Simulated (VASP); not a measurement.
Runs of VASP 6.6.1 on KF. The structure is that of space group I4/mmm (No. 139), or close to it. The cells are those of the table. 

```csv
cell,gap on the mesh (eV),pressure (GPa)
"a = 3.704, b = 3.704, c = 3.991 Å, angles 57.4, 57.4, 65.2°, 2 atoms",(b),-0.8
"a = 4.125, b = 4.125, c = 3.369 Å, angles 65.9, 65.9, 48.2°, 2 atoms",5.02,5.5
"a = 3.675, b = 3.675, c = 4.244 Å, angles 54.7, 54.7, 70.5°, 2 atoms",3.99,11.7
"a = 3.681, b = 3.681, c = 4.365 Å, angles 53.6, 53.6, 72.7°, 2 atoms",(a),22.6
"a = 3.850, b = 3.850, c = 3.663 Å, angles 61.6, 61.6, 56.8°, 2 atoms",5.69,-2.7
"a = 3.930, b = 3.930, c = 3.558 Å, angles 63.1, 63.1, 53.8°, 2 atoms",5.54,-0.9
"a = 4.018, b = 4.018, c = 3.464 Å, angles 64.5, 64.5, 51.1°, 2 atoms",5.33,1.7
"a = 3.757, b = 3.757, c = 3.833 Å, angles 59.3, 59.3, 61.3°, 2 atoms",5.73,-3.3
```

Alike in all rows: task single point; level LDA; potentials or basis VASP PAW LDA potentials, release 64 (K_sv, F); no spin polarisation; k mesh 8 × 8 × 8; cutoff (eV) 600; smearing gaussian 0.05 eV.

Q: Estimate the missing entries.

A: (a) 2.90; (b) 5.37.

Caveats: the stress differs along the axes, from -5 to 7 GPa (at least some runs); the stress differs along the axes, from -4 to 10 GPa (at least some runs); the stress differs along the axes, from -4 to 43 GPa (at least some runs); the stress differs along the axes, from -4 to 75 GPa (at least some runs); the stress differs along the axes, from -5 to 1 GPa (at least some runs); the stress differs along the axes, from -5 to 5 GPa (at least some runs); the cell stands under tension (at least some runs).

A k mesh can miss the band edges.

Timing: 8 timed runs behind this (LDA single point; inputs of 2 atoms) took 14 to 25 s of wall time each (median 21 s), on one MPI rank of Intel Xeon 6975P-C (Granite Rapids). Launch command: `mpirun -np 1 vasp_std > vasp.out`. The hosts were shared, so the times are rough.
